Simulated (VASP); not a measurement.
Write the native input for VASP 6.6.1 that does the following.

| Quantity | Value |
| --- | --- |
| Task | single point |
| Functional | LDA |
| Potentials or basis | VASP PAW LDA potentials, release 64 (Rb_sv) |
| Cutoff | 520 eV |
| k mesh | 12 × 12 × 12 |
| Occupations | gaussian, width 0.15 eV |
| Spin | no spin polarisation |
| Dipole correction | no |
| Further INCAR settings | ALGO = Fast; EDIFF = 1e-06; NBANDS = 10 |

The structure of Rb lies in POSCAR:

```
Rb
1.0
   -2.8060000000      2.9900736000      2.9900736000
    2.8060000000     -2.6219264000      2.6219264000
    2.8060000000      2.6219264000     -2.6219264000
Rb
1
Direct
    0.0000000000      0.0000000000      0.0000000000
```

This cell differs from its parent crystal: strain +0.1312 x Voigt [0, 0, 0, 1, 0, 0].

These files were run (other wordings do the same):

INCAR

```
ALGO = Fast ; EDIFF = 1E-6
ENCUT = 520 ; ISIF = 2
ISMEAR = 0 ; LASPH = T
LCHARG = T ; LELF = T
LREAL = F ; LVHAR = T
LWAVE = F ; NBANDS = 10
NELM = 100 ; PREC = Accurate
SIGMA = 0.15
```

KPOINTS

```
k-points
0
Gamma
  12 12 12
```

Potentials or basis: VASP PAW LDA potentials, release 64 (Rb_sv).

The run is started by

```console
$ cat potpaw_LDA.64/Rb_sv/POTCAR > POTCAR
$ mpirun -np 1 vasp_std > vasp.out
```

It gave:

```json
{
  "Pressure": "-0.3 GPa",
  "Band gap on the k mesh": "zero (an odd number of electrons rules out a gap without spin polarisation)"
}
```

Caveat: the cell differs from its parent crystal (strain +0.1312 x Voigt [0, 0, 0, 1, 0, 0]).

It took 74 s on 1 thread of Intel(R) Xeon(R) 6975P-C (Granite Rapids) (shared host), peak memory 0.35 GiB.
